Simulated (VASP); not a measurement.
# Ta in VASP: further runs

Aim: see how the results for Ta move with the level of theory and the settings. Levels: PBEsol, PBE. Tasks: electric field gradients.

Everything below comes from runs of VASP 6.6.1. Logs are shortened: lines on timing, memory, paths and dates and some standing lists are left out, and cuts for length are marked.

**1. The cell of the first run**

The structure is cubic, space group Im-3m (No. 229). The conventional cell has a = 3.321 Å, b = 3.321 Å, c = 3.321 Å, α = 90.00°, β = 90.00°, γ = 90.00°. Ta (site symmetry m-3m) has 14 Ta at 2.88 to 3.32 Å within 3.8 Å.

**2. Electric field gradients, PBEsol**

The input, INCAR:

```
  PREC = Accurate
  ENCUT = 520
  EDIFF = 1E-8
  ISMEAR = -1
  SIGMA = 0.08
  LREAL = F
  LASPH = T
  NELM = 60
  ALGO = Normal
  ISIF = 2
  LWAVE = F
  LCHARG = F
  GGA = PS
  LEFG = T
  NBANDS = 12
```

The input, KPOINTS:

```
regular mesh
0
Gamma
  16 16 16
```

The input, POSCAR:

```
Ta
1.0
   -1.6604479037      1.6604479037      1.6604479037
    1.6604479037     -1.6604479037      1.6604479037
    1.6604479037      1.6604479037     -1.6604479037
Ta
1
Direct
    0.0000000000      0.0000000000      0.0000000000
```

Potentials or basis: VASP PAW PBE potentials, release 64 (Ta_pv).

Command:

```bash
$ cat potpaw_PBE.64/Ta_pv/POTCAR > POTCAR
$ mpirun -np 1 vasp_std > vasp.out
```

OUTCAR:

```text
PREC = Accurate
   ENCUT = 520
   EDIFF = 1E-8
   ISMEAR = -1
   LREAL = F
   LASPH = T
   NELM = 60
   ISIF = 2
   GGA = PS

 ion  position               nearest neighbor table
   1  0.000  0.000  0.000-

  LATTYP: Found a body centered cubic cell.
 ALAT       =     3.3208958074

  Lattice vectors:

 A1 = (  -1.6604479037,   1.6604479037,   1.6604479037)
 A2 = (   1.6604479037,  -1.6604479037,   1.6604479037)
 A3 = (   1.6604479037,   1.6604479037,  -1.6604479037)

Analysis of symmetry for initial positions (statically):
=====================================================================
 Subroutine PRICEL returns:
 Original cell was already a primitive cell.

 Routine SETGRP: Setting up the symmetry group for a
 body centered cubic supercell.

 Subroutine GETGRP returns: Found 48 space group operations
 (whereof 48 operations were pure point group operations)
 out of a pool of 48 trial point group operations.

The static configuration has the point symmetry O_h .

Analysis of symmetry for dynamics (positions and initial velocities):
=====================================================================
 Subroutine PRICEL returns:
 Original cell was already a primitive cell.

 Routine SETGRP: Setting up the symmetry group for a
 body centered cubic supercell.

 Subroutine GETGRP returns: Found 48 space group operations
 (whereof 48 operations were pure point group operations)
 out of a pool of 48 trial point group operations.

The dynamic configuration has the point symmetry O_h .

 Subroutine INISYM returns: Found 48 space group operations
 (whereof 48 operations are pure point group operations),
 and found     1 'primitive' translations

----------------------------------------------------------------------------------------

                                     Primitive cell

  volume of cell :      18.3120

  direct lattice vectors                    reciprocal lattice vectors
    -1.660447904  1.660447904  1.660447904     0.000000000  0.301123570  0.301123570
     1.660447904 -1.660447904  1.660447904     0.301123570  0.000000000  0.301123570
     1.660447904  1.660447904 -1.660447904     0.301123570  0.301123570  0.000000000

  length of vectors
     2.875980133  2.875980133  2.875980133     0.425853036  0.425853036  0.425853036

  position of ions in fractional coordinates (direct lattice)
     0.000000000  0.000000000  0.000000000

  ion indices of the primitive-cell ions
   primitive index   ion index
                 1           1

----------------------------------------------------------------------------------------

 KPOINTS: regular mesh

Automatic generation of k-mesh.
 Grid dimensions read from file:
 generate k-points for:   16   16   16

 Generating k-lattice:

  Cartesian coordinates                     Fractional coordinates (reciprocal lattice)
     0.000000000  0.018820223  0.018820223     0.062500000  0.000000000  0.000000000
     0.018820223  0.000000000  0.018820223     0.000000000  0.062500000  0.000000000
     0.018820223  0.018820223  0.000000000     0.000000000  0.000000000  0.062500000

  Length of vectors
     0.026615815  0.026615815  0.026615815

  Shift w.r.t. Gamma in fractional coordinates (k-lattice)
     0.000000000  0.000000000  0.000000000

 Subroutine IBZKPT returns following result:
 ===========================================

 Found    145 irreducible k-points:

 Following reciprocal coordinates:
            Coordinates               Weight
  0.000000  0.000000  0.000000      1.000000
  0.062500  0.000000  0.000000     12.000000
  0.125000  0.000000  0.000000     12.000000
  0.187500  0.000000  0.000000     12.000000
  0.250000  0.000000  0.000000     12.000000
  0.312500  0.000000  0.000000     12.000000
[... 16 lines left out ...]
  0.187500  0.187500  0.000000     24.000000
  0.250000  0.187500  0.000000     48.000000
 [... further k-points ...]
   k-points           NKPTS =    145   k-points in BZ     NKDIM =    145   number of bands    NBANDS=     12
   number of dos      NEDOS =    301   number of ions     NIONS =      1
   total plane-waves  NPLWV =  13824
   dimension x,y,z NGX =    24 NGY =   24 NGZ =   24
   dimension x,y,z NGXF=    48 NGYF=   48 NGZF=   48
   ions per type =               1
   NGX,Y,Z   is equivalent  to a cutoff of  13.87, 13.87, 13.87 a.u.
   NGXF,Y,Z  is equivalent  to a cutoff of  27.75, 27.75, 27.75 a.u.
 SYSTEM =  unknown system
   PREC   = accura    normal or accurate (medium, high low for compatibility)
   ISTART =      0    job   : 0-new  1-cont  2-samecut
   ICHARG =      2    charge: 1-file 2-atom 10-const
   ISPIN  =      1    spin polarized calculation?
   LNONCOLLINEAR =      F non collinear calculations
   LSORBIT =      F    spin-orbit coupling
   LASPH  =      T    aspherical Exc in radial PAW
   ENCUT  =  520.0 eV  38.22 Ry    6.18 a.u.   5.35  5.35  5.35*2*pi/ulx,y,z
   NELM   =     60;   NELMIN=  2; NELMDL= -5     # of ELM steps
   EDIFF  = 0.1E-07   stopping-criterion for ELM
   LREAL  =      F    real-space projection
   EDIFFG = 0.1E-06   stopping-criterion for IOM
   NSW    =      0    number of steps for IOM
   IBRION =     -1    ionic relax: 0-MD 1-quasi-New 2-CG
   NFREE  =      0    steps in history (QN), initial steepest desc. (CG)
   ISIF   =      2    stress and relaxation
   ISYM   =      2    0-nonsym 1-usesym 2-fastsym
   POTIM  = 0.5000    time-step for ionic-motion
   TEBEG  =    0.0;   TEEND  =   0.0 temperature during run
   PSTRESS=    0.0 pullay stress
   NELECT =      11.0000    total number of electrons
   NUPDOWN=      -1.0000    fix difference up-down
   EMIN   =  10.00;   EMAX   =-10.00  energy-range for DOS
   EFERMI =   0.00;   METHOD = LEGACY
   ISMEAR =    -1;   SIGMA  =   0.08  broadening in eV -4-tet -1-fermi 0-gaus
   EFERMI_NEDOS =   21; number of points for ismear=-14 and -15
   IALGO  =     38    algorithm
   IMIX   =      4    mixing-type and parameters
     AMIX     =   0.40;   BMIX     =  1.00
     AMIX_MAG =   1.60;   BMIX_MAG =  1.00
  volume/ion in A,a.u.               =      18.31       123.58
  Fermi-wavevector in a.u.,A,eV,Ry     =   1.381318  2.610313 25.960469  1.908041
  Thomas-Fermi vector in A             =   2.506114
   LORBIT       =      0    0 simple, 1 ext, 2 COOP (PROOUT), +10 PAW based schemes
   GGA     = PS    functional components
   LHFCALC =     F    Hartree Fock is set to
   AEXX    =    0.0000 exact exchange contribution
   IVDW    =     0    specifies the selected vdW correction
   LEPSILON=     F    determine dielectric tensor
   LRPA    =     F    only Hartree local field effects (RPA)
 non-spin polarized calculation
  energy-cutoff  :      520.00
  volume of cell :       18.31
 maximum number of plane-waves:       531
 NGX is ok and might be reduce to    24
   NGX = 11   NGY = 11   NGZ = 11

 number of electron      11.0000000 magnetization

 Free energy of the ion-electron system (eV)
  ---------------------------------------------------
  ext. energy  EPLUGINS =         0.00000000
  ---------------------------------------------------
  free energy    TOTEN  =       -12.54998950 eV

  energy without entropy =      -12.51923566  energy(sigma->0) =      -12.53461258

 E-fermi :   5.1812     XC(G=0): -12.6445

 val. band max:        5.1791656229   @ k =   0.5000   0.5000   0.1875
 cond. band min:       5.1819146458   @ k =  -0.3125   0.4375   0.1250
 fundamental gap:      0.0027490229
 Fermi energy:         5.1811955083

 k-point     1 :       0.0000    0.0000    0.0000
  band No.  band energies     occupation
      1     -27.9071      2.00000
      2     -27.9071      2.00000
      3     -27.9071      2.00000
      4      -2.6762      2.00000
      5       5.9059      0.00023
      6       5.9059      0.00023
      7       5.9059      0.00023
      8       9.1173      0.00000
      9       9.1173      0.00000
     10      19.7863      0.00000
     11      20.1521      0.00000
     12      20.1521      0.00000

 k-point     2 :       0.0625    0.0000    0.0000
  band No.  band energies     occupation
      1     -27.9533      2.00000
      2     -27.9213      2.00000
      3     -27.9073      2.00000
      4      -2.5045      2.00000
      5       5.7950      0.00093
      6       5.8741      0.00035
      7       6.0738      0.00003
      8       8.9386      0.00000
      9       9.1181      0.00000
     10      19.7861      0.00000
     11      20.3056      0.00000
     12      20.4531      0.00000

 k-point     3 :       0.1250    0.0000    0.0000
  band No.  band energies     occupation
      1     -28.0831      2.00000
      2     -27.9618      2.00000
      3     -27.9080      2.00000
      4      -2.0114      2.00000
      5       5.4955      0.03859
      6       5.7323      0.00204
      7       6.5708      0.00000
      8       8.5988      0.00000
      9       9.1316      0.00000
     10      19.7853      0.00000
     11      20.6644      0.00000
     12      21.3194      0.00000
[... 286 lines left out ...]
 k-point    23 :       0.1875    0.1875    0.0000
  band No.  band energies     occupation
      1     -28.6762      2.00000
      2     -28.1778      2.00000
      3     -27.9888      2.00000
      4       0.8315      2.00000
      5       4.2230      1.99999
      6       4.5697      1.99904
      7       8.2303      0.00000
      8       9.8589      0.00000
      9      10.3864      0.00000
     10      19.1544      0.00000
     11      19.8150      0.00000
     12      21.6315      0.00000

 k-point    24 :       0.2500    0.1875    0.0000
  band No.  band energies     occupation
      1     -28.7869      2.00000
      2     -28.2715      2.00000
      3     -28.0035      2.00000
      4       1.5109      2.00000
      5       3.9603      2.00000
      6       4.5899      1.99877
      7       8.4779      0.00000
      8       9.9315      0.00000
      9      11.8009      0.00000
     10      17.7735      0.00000
     11      19.7972      0.00000
     12      20.5813      0.00000

 [... further k-points ...]

------------------------ aborting loop because EDIFF is reached ----------------------------------------

  FORCE on cell =-STRESS in cart. coord.  units (eV):
  Direction    XX          YY          ZZ          XY          YZ          ZX
  --------------------------------------------------------------------------------------
  -------------------------------------------------------------------------------------
  Total       -0.7500011     -0.7500011     -0.7500011     -0.0000000      0.0000000      0.0000000
  in kB      -65.6200764    -65.6200764    -65.6200764     -0.0000000      0.0000000      0.0000000
  external PRESSURE =     -65.6200764 kB  Pullay stress =       0.0000000 kB

 VOLUME and BASIS-vectors are now :
 -----------------------------------------------------------------------------
  energy-cutoff  :      520.00
  volume of cell :       18.31
      direct lattice vectors                 reciprocal lattice vectors
    -1.660447904  1.660447904  1.660447904     0.000000000  0.301123570  0.301123570
     1.660447904 -1.660447904  1.660447904     0.301123570  0.000000000  0.301123570
     1.660447904  1.660447904 -1.660447904     0.301123570  0.301123570  0.000000000

 POSITION                                       TOTAL-FORCE (eV/Angst)
 -----------------------------------------------------------------------------------
      0.00000      0.00000      0.00000        -0.000000     -0.000000     -0.000000
 -----------------------------------------------------------------------------------
    total drift:                                0.000000      0.000000     -0.000000

  FREE ENERGIE OF THE ION-ELECTRON SYSTEM (eV)
  ---------------------------------------------------
  free  energy   TOTEN  =       -12.5499895006 eV

  energy  without entropy=      -12.5192356587  energy(sigma->0) =      -12.53461258

 Electric field gradients (V/A^2)
---------------------------------------------------------------------
 ion       V_xx      V_yy      V_zz      V_xy      V_xz      V_yz
---------------------------------------------------------------------
   1      -0.000    -0.000     0.000     0.000     0.000     0.000
---------------------------------------------------------------------

 Electric field gradients after diagonalization (V/A^2)
 (convention: |V_zz| > |V_xx| > |V_yy|)
----------------------------------------------------------------------
 ion       V_xx      V_yy      V_zz     asymmetry (V_yy - V_xx)/ V_zz
----------------------------------------------------------------------
   1      -0.000    -0.000     0.000       0.000
----------------------------------------------------------------------

           NMR quadrupolar parameters

 Cq : quadrupolar parameter    Cq=e*Q*V_zz/h
 eta: asymmetry parameters     (V_yy - V_xx)/ V_zz
 Q  : nuclear electric quadrupole moment in mb (millibarn)
----------------------------------------------------------------------
 ion       Cq(MHz)       eta       Q (mb)
----------------------------------------------------------------------
   1       0.000       0.000       1.000
----------------------------------------------------------------------
```

Wall time 16 s (1 thread of Intel Xeon Platinum 8488C (Sapphire Rapids), shared host); peak memory 0.16 GiB.

What came out:

```yaml
Free_energy: -12.5500 eV
Pressure: -6.6 GPa
Band_gap_on_the_k_mesh: zero (an odd number of electrons rules out a gap without spin polarisation)
Largest_electric_field_gradient_by_atom: zero within the noise of the run
```

Levels at points of the mesh, in eV from the Fermi level:
| k point | band 3 | band 4 | band 5 | band 6 | band 7 | band 8 |
| --- | --- | --- | --- | --- | --- | --- |
| (0.00, 0.00, 0.00) | -33.09 | -7.86 | 0.72 | 0.72 | 0.72 | 3.94 |
| (0.50, 0.00, 0.00) | -33.09 | -4.31 | -1.50 | 1.54 | 3.80 | 4.81 |
| (0.50, 0.50, 0.50) | -33.87 | -3.71 | -3.71 | 6.71 | 6.71 | 6.71 |

Caveat: the cell stands under tension; the PAW data sets were made with another functional, which shifts forces and pressure a little; spin-orbit coupling is left out, which moves the levels of the heavy elements.

**3. Electric field gradients, PBE, non-collinear spin, zero start, spin-orbit coupling**

The input, INCAR:

```
SYSTEM = Ta
ALGO = Normal
EDIFF = 1E-8
ENCUT = 520
GGA = PE
GGA_COMPAT = .FALSE.
ISIF = 2
ISMEAR = -1
LASPH = .TRUE.
LCHARG = .FALSE.
LEFG = .TRUE.
LMAXMIX = 4
LNONCOLLINEAR = .TRUE.
LORBIT = 11
LORBMOM = .TRUE.
LREAL = .FALSE.
LSORBIT = .TRUE.
LWAVE = .FALSE.
MAGMOM = 0 0 0
NBANDS = 22
NELM = 150
PREC = Accurate
SIGMA = 0.08
```

The input, KPOINTS:

```
k-points
0
G
  16 16 16
  0 0 0
```

POSCAR is that of step 2.

Potentials or basis: VASP PAW PBE potentials, release 64 (Ta_pv).

Command:

```bash
$ cat potpaw_PBE.64/Ta_pv/POTCAR > POTCAR
$ mpirun -np 1 vasp_ncl > vasp.out
```

OUTCAR:

```text
SYSTEM = Ta
   EDIFF = 1E-8
   ENCUT = 520
   GGA = PE
   ISIF = 2
   ISMEAR = -1
   LASPH = .TRUE.
   LNONCOLLINEAR = .TRUE.
   LORBIT = 11
   LREAL = .FALSE.
   LSORBIT = .TRUE.
   NELM = 150
   PREC = Accurate

 ion  position               nearest neighbor table
   1  0.000  0.000  0.000-

  LATTYP: Found a body centered cubic cell.
 ALAT       =     3.3208958074

  Lattice vectors:

 A1 = (  -1.6604479037,   1.6604479037,   1.6604479037)
 A2 = (   1.6604479037,  -1.6604479037,   1.6604479037)
 A3 = (   1.6604479037,   1.6604479037,  -1.6604479037)

Analysis of symmetry for initial positions (statically):
=====================================================================
 Subroutine PRICEL returns:
 Original cell was already a primitive cell.

 Routine SETGRP: Setting up the symmetry group for a
 body centered cubic supercell.

 Subroutine GETGRP returns: Found 48 space group operations
 (whereof 48 operations were pure point group operations)
 out of a pool of 48 trial point group operations.

The static configuration has the point symmetry O_h .

Analysis of symmetry for dynamics (positions and initial velocities):
=====================================================================
 Subroutine PRICEL returns:
 Original cell was already a primitive cell.

 Routine SETGRP: Setting up the symmetry group for a
 body centered cubic supercell.

 Subroutine GETGRP returns: Found 48 space group operations
 (whereof 48 operations were pure point group operations)
 out of a pool of 48 trial point group operations.

The dynamic configuration has the point symmetry O_h .

Analysis of structural, dynamic, and magnetic symmetry:
=====================================================================
[... 801 lines left out ...]
 ion       V_xx      V_yy      V_zz      V_xy      V_xz      V_yz
---------------------------------------------------------------------
   1       0.000    -0.000     0.000     0.000     0.000     0.000
---------------------------------------------------------------------

 Electric field gradients after diagonalization (V/A^2)
 (convention: |V_zz| > |V_xx| > |V_yy|)
----------------------------------------------------------------------
 ion       V_xx      V_yy      V_zz     asymmetry (V_yy - V_xx)/ V_zz
----------------------------------------------------------------------
   1      -0.000    -0.000     0.000       0.000
----------------------------------------------------------------------

           NMR quadrupolar parameters

 Cq : quadrupolar parameter    Cq=e*Q*V_zz/h
 eta: asymmetry parameters     (V_yy - V_xx)/ V_zz
 Q  : nuclear electric quadrupole moment in mb (millibarn)
----------------------------------------------------------------------
 ion       Cq(MHz)       eta       Q (mb)
----------------------------------------------------------------------
   1       0.000       0.000       1.000
----------------------------------------------------------------------

 orbital moment (x)

 # of ion     p       d       tot
 ----------------------------------------
  1         0.000  -0.000  -0.000
 ----------------------------------------
            0.000  -0.000  -0.000

 orbital moment (y)

 # of ion     p       d       tot
 ----------------------------------------
  1        -0.000  -0.000  -0.000
 ----------------------------------------
           -0.000  -0.000  -0.000

 orbital moment (z)

 # of ion     p       d       tot
 ----------------------------------------
  1        -0.000   0.000   0.000
 ----------------------------------------
           -0.000   0.000   0.000

 Spin-Orbit-Coupling matrix elements

 Ion:    1  E_soc:     -1.4125417
 l=   1
     0.0000000    -0.2140635    -0.2140635
    -0.2140635     0.0000000    -0.2140635
    -0.2140635    -0.2140635     0.0000000
 l=   2
     0.0000000    -0.0053402     0.0000000    -0.0053402    -0.0160199
    -0.0053402     0.0000000    -0.0120149    -0.0053402    -0.0040050
     0.0000000    -0.0120149     0.0000000    -0.0120149     0.0000000
    -0.0053402    -0.0053402    -0.0120149     0.0000000    -0.0040050
    -0.0160199    -0.0040050     0.0000000    -0.0040050     0.0000000
 l=   3
     0.0000000     0.0000000     0.0000000     0.0000000     0.0000000     0.0000000     0.0000000
     0.0000000     0.0000000     0.0000000     0.0000000     0.0000000     0.0000000     0.0000000
     0.0000000     0.0000000     0.0000000     0.0000000     0.0000000     0.0000000     0.0000000
     0.0000000     0.0000000     0.0000000     0.0000000     0.0000000     0.0000000     0.0000000
     0.0000000     0.0000000     0.0000000     0.0000000     0.0000000     0.0000000     0.0000000
     0.0000000     0.0000000     0.0000000     0.0000000     0.0000000     0.0000000     0.0000000
     0.0000000     0.0000000     0.0000000     0.0000000     0.0000000     0.0000000     0.0000000

 total charge

# of ion       s       p       d       tot
------------------------------------------
    1        0.367   6.164   2.381   8.913

 magnetization (x)

# of ion       s       p       d       tot
------------------------------------------
    1        0.000   0.000   0.000   0.000

 magnetization (y)

# of ion       s       p       d       tot
------------------------------------------
    1       -0.000   0.000  -0.000  -0.000

 magnetization (z)

# of ion       s       p       d       tot
------------------------------------------
    1       -0.000   0.000   0.000  -0.000
```

Wall time 70 s (1 thread of Intel Xeon Platinum 8488C (Sapphire Rapids), shared host); peak memory 0.25 GiB.

What came out:

- Free energy: -12.5384 eV
- Pressure: -0.1 GPa
- Net moment: 0.00 μB per cell
- Largest electric field gradient by atom: zero within the noise of the run
- Valence electrons inside the program's atomic spheres: Ta 8.91

Moments on the atoms (μB; x, y, z):
```
Ta  0.00 0.00 0.00
```

[end of part 1 of 3]
